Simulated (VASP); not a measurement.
# TePb (Fm-3m) in VASP: notebook, part 2 of 2

VASP 6.6.1.

### Step 3. Single point, PBE+D3(BJ) (31.82 Å³/atom)

This run uses another cell than the first one, of 31.82 Å³/atom.

Input file INCAR:

```
ALGO = Normal ; EDIFF = 1E-6
ENCUT = 500 ; GGA = PE
GGA_COMPAT = F ; ISIF = 2
ISMEAR = 0 ; IVDW = 12
LASPH = T ; LCHARG = F
LREAL = F ; LWAVE = F
NBANDS = 17 ; NELM = 120
PREC = Accurate ; SIGMA = 0.02
```

Input file KPOINTS:

```
k-points
0
Gamma
  8 8 8
```

Input file POSCAR:

```
TePb
1.0
    0.0000000000      3.1687916535      3.1687916535
    3.1687916535      0.0000000000      3.1687916535
    3.1687916535      3.1687916535      0.0000000000
Te Pb
1 1
Direct
    0.5000000000      0.5000000000      0.5000000000
    0.0000000000      0.0000000000      0.0000000000
```

Potentials or basis: VASP PAW PBE potentials, release 64 (Te, Pb_d).

Started as:

```console
$ cat potpaw_PBE.64/Te/POTCAR potpaw_PBE.64/Pb_d/POTCAR > POTCAR
$ mpirun -np 1 vasp_std > vasp.out
```

Wall time 26 s (1 thread of Intel Xeon Platinum 8259CL at 2.50GHz (Skylake/Cascade Lake), shared host); peak memory 0.22 GiB.

Results (log left out):

```
Free energy                : -8.2692 eV
Pressure                   : 3.0 GPa
Band gap on the k mesh     : 0.60 eV
Dispersion energy per atom : -0.427 eV
```

Levels at points of the mesh, in eV from the valence-band top:
| k point | band 7 | band 8 | band 9 | band 10 | band 11 | band 12 | band 13 | band 14 |
| --- | --- | --- | --- | --- | --- | --- | --- | --- |
| (0.00, 0.00, 0.00) | -5.46 | -1.60 | -1.60 | -1.60 | 4.12 | 4.12 | 4.12 | 5.63 |
| (0.50, 0.00, 0.00) | -8.94 | -1.10 | -1.10 | 0.00 | 0.60 | 1.10 | 1.10 | 8.44 |
| (0.50, 0.50, 0.00) | -7.41 | -5.00 | -3.17 | -3.17 | 3.01 | 5.67 | 5.67 | 7.03 |

Caveat: the cell stands under pressure; spin-orbit coupling is left out, which moves the levels of the heavy elements. A k mesh can miss the band edges.

### Step 4. Single point, PBE+D3(BJ) (32.83 Å³/atom)

This run uses another cell than the first one, of 32.83 Å³/atom.

Input file INCAR:

```
SYSTEM = TePb
PREC     = Accurate       ! precision mode
ENCUT    = 500            ! plane-wave cutoff, eV
EDIFF    = 1E-6           ! SCF threshold, eV
ISMEAR   = 0              ! smearing method
SIGMA    = 0.02           ! smearing width, eV
LREAL    = .False.        ! projectors in reciprocal space
LASPH    = .True.         ! aspherical terms in the spheres
NELM     = 120            ! most SCF steps
ALGO     = Normal         ! electronic algorithm
ISIF     = 2              ! what is computed and relaxed
LWAVE    = .False.        ! write WAVECAR
LCHARG   = .False.        ! write CHGCAR
GGA      = PE             ! functional
IVDW     = 12             ! dispersion correction
NBANDS   = 17             ! bands
GGA_COMPAT= .False.
```

Input file KPOINTS:

```
regular mesh
0
Gamma
  8 8 8
  0 0 0
```

Input file POSCAR:

```
TePb
1.0
    0.0000000000      3.2021498065      3.2021498065
    3.2021498065      0.0000000000      3.2021498065
    3.2021498065      3.2021498065      0.0000000000
Te Pb
1 1
Direct
    0.5000000000      0.5000000000      0.5000000000
    0.0000000000      0.0000000000      0.0000000000
```

Started as:

```console
$ cat potpaw_PBE.64/Te/POTCAR potpaw_PBE.64/Pb_d/POTCAR > POTCAR
$ mpirun -np 1 vasp_std > vasp.out
```

Wall time 26 s (1 thread of Intel Xeon Platinum 8259CL at 2.50GHz (Skylake/Cascade Lake), shared host); peak memory 0.22 GiB.

It converged, with:

```yaml
Free_energy: -8.2974 eV
Pressure: 1.4 GPa
Band_gap_on_the_k_mesh: 0.68 eV
Dispersion_energy_per_atom: -0.414 eV
```

Levels at points of the mesh, in eV from the valence-band top:
```csv
k point,band 7,band 8,band 9,band 10,band 11,band 12,band 13,band 14
"(0.00, 0.00, 0.00)",-5.53,-1.46,-1.46,-1.46,4.10,4.10,4.10,5.72
"(0.50, 0.00, 0.00)",-8.74,-0.98,-0.98,0.00,0.68,1.20,1.20,8.41
"(0.50, 0.50, 0.00)",-7.34,-4.72,-2.97,-2.97,3.16,5.57,5.57,6.86
```

Caveat: spin-orbit coupling is left out, which moves the levels of the heavy elements.

### Step 5. Single point, PBE+D3(BJ) (34.87 Å³/atom)

This run uses another cell than the first one, of 34.87 Å³/atom.

Input file INCAR:

```
SYSTEM = TePb
  ALGO = Normal
  EDIFF = 1E-6
  ENCUT = 500
  GGA = PE
  GGA_COMPAT = .False.
  ISIF = 2
  ISMEAR = 0
  IVDW = 12
  LASPH = .True.
  LCHARG = .False.
  LREAL = .False.
  LWAVE = .False.
  NBANDS = 17
  NELM = 120
  PREC = Accurate
  SIGMA = 0.02
```

Input file KPOINTS:

```
k-points
0
Gamma
  8 8 8
  0 0 0
```

Input file POSCAR:

```
TePb
1.0
    0.0000000000      3.2668571352      3.2668571352
    3.2668571352      0.0000000000      3.2668571352
    3.2668571352      3.2668571352      0.0000000000
Te Pb
1 1
Direct
    0.5000000000      0.5000000000      0.5000000000
    0.0000000000      0.0000000000      0.0000000000
```

Potentials or basis: VASP PAW PBE potentials, release 64 (Te, Pb_d).

Started as:

```console
$ cat potpaw_PBE.64/Te/POTCAR potpaw_PBE.64/Pb_d/POTCAR > POTCAR
$ mpirun -np 1 vasp_std > vasp.out
```

OUTCAR:

```text
SYSTEM = TePb
   EDIFF = 1E-6
   ENCUT = 500
   GGA = PE
   ISIF = 2
   ISMEAR = 0
   IVDW = 12
   LASPH = .True.
   LREAL = .False.
   NELM = 120
   PREC = Accurate
 IVDW          = 12

 ion  position               nearest neighbor table
   1  0.500  0.500  0.500-   2 3.27   2 3.27   2 3.27   2 3.27   2 3.27   2 3.27
   2  0.000  0.000  0.000-   1 3.27   1 3.27   1 3.27   1 3.27   1 3.27   1 3.27

  LATTYP: Found a face centered cubic cell.
 ALAT       =     6.5337142704

  Lattice vectors:

 A1 = (   0.0000000000,   3.2668571352,   3.2668571352)
 A2 = (   3.2668571352,   0.0000000000,   3.2668571352)
 A3 = (   3.2668571352,   3.2668571352,   0.0000000000)

Analysis of symmetry for initial positions (statically):
=====================================================================
 Subroutine PRICEL returns:
 Original cell was already a primitive cell.

 Routine SETGRP: Setting up the symmetry group for a
 face centered cubic supercell.

 Subroutine GETGRP returns: Found 48 space group operations
 (whereof 48 operations were pure point group operations)
 out of a pool of 48 trial point group operations.

The static configuration has the point symmetry O_h .

Analysis of symmetry for dynamics (positions and initial velocities):
[... 162 lines left out ...]
 val. band max:        5.1981803488   @ k =   0.5000   0.0000   0.0000
 cond. band min:       6.0004947954   @ k =   0.5000   0.0000   0.0000
 fundamental gap:      0.8023144466
 Fermi energy:         5.3606649175

 k-point     1 :       0.0000    0.0000    0.0000
  band No.  band energies     occupation
      1     -11.4671      2.00000
      2     -11.4671      2.00000
      3     -11.4604      2.00000
      4     -11.4604      2.00000
      5     -11.4604      2.00000
      6      -6.5456      2.00000
[... 457 lines left out ...]
      4     -11.4500      2.00000
      5     -11.4430      2.00000
      6      -5.0242      2.00000
[... 9 lines left out ...]
     16      14.9894      0.00000
     17      15.2777      0.00000

 [... further k-points ...]

------------------------ aborting loop because EDIFF is reached ----------------------------------------

 Edisp (eV)   -0.77775

 E8    (eV) :    -0.3768

  FORCE on cell =-STRESS in cart. coord.  units (eV):
  Direction    XX          YY          ZZ          XY          YZ          ZX
  --------------------------------------------------------------------------------------
  -------------------------------------------------------------------------------------
  Total      -0.52135    -0.52135    -0.52135     0.00000     0.00000     0.00000
  in kB     -11.97887   -11.97887   -11.97887     0.00000     0.00000     0.00000
  external pressure =      -11.98 kB  Pullay stress =        0.00 kB

 VOLUME and BASIS-vectors are now :
 -----------------------------------------------------------------------------
  energy-cutoff  :      500.00
  volume of cell :       69.73
      direct lattice vectors                 reciprocal lattice vectors
     0.000000000  3.266857135  3.266857135    -0.153052301  0.153052301  0.153052301
     3.266857135  0.000000000  3.266857135     0.153052301 -0.153052301  0.153052301
     3.266857135  3.266857135  0.000000000     0.153052301  0.153052301 -0.153052301

 POSITION                                       TOTAL-FORCE (eV/Angst)
 -----------------------------------------------------------------------------------
      3.26686      3.26686      3.26686        -0.000000      0.000000     -0.000000
      0.00000      0.00000      0.00000         0.000000      0.000000      0.000000
 -----------------------------------------------------------------------------------
    total drift:                               -0.000000      0.000000      0.000000

  FREE ENERGIE OF THE ION-ELECTRON SYSTEM (eV)
  ---------------------------------------------------
  free  energy   TOTEN  =        -8.2984586555 eV

  energy  without entropy=       -8.2984586555  energy(sigma->0) =       -8.29845866
```

Run time: 26 s. Hardware: 1 thread of Intel Xeon Platinum 8259CL at 2.50GHz (Skylake/Cascade Lake), shared host; peak memory 0.22 GiB.

What came out:

```yaml
Free_energy: -8.2985 eV
Pressure: -1.2 GPa
Band_gap_on_the_k_mesh: 0.80 eV
Dispersion_energy_per_atom: -0.389 eV
```

Levels at points of the mesh, in eV from the valence-band top:
```
           k point  band 8  band 9  band 10  band 11  band 12  band 13
(0.00, 0.00, 0.00)   -1.22   -1.22    -1.22     4.04     4.04     4.04
(0.50, 0.00, 0.00)   -0.78   -0.78     0.00     0.80     1.36     1.36
(0.50, 0.50, 0.00)   -4.24   -2.61    -2.61     3.44     5.36     5.36
```

Caveat: spin-orbit coupling is left out, which moves the levels of the heavy elements.

### Step 6. The runs side by side

```csv
cell,gap on the mesh (eV),pressure (GPa)
"a = 4.433 Å, angles 60.0°, 2 atoms",0.51,5.0
"a = 4.481 Å, angles 60.0°, 2 atoms",0.60,3.0
"a = 4.529 Å, angles 60.0°, 2 atoms",0.68,1.4
"a = 4.620 Å, angles 60.0°, 2 atoms",0.80,-1.2
```

Alike in all rows: task single point; level PBE+D3(BJ); potentials or basis VASP PAW PBE potentials, release 64 (Te, Pb_d); no spin polarisation; k mesh 8 × 8 × 8; cutoff (eV) 500; smearing gaussian 0.02 eV.

Caveats: spin-orbit coupling is left out, which moves the levels of the heavy elements; the cell stands under pressure (at least some runs).

Absolute energies hang on the potentials; compare differences alone.
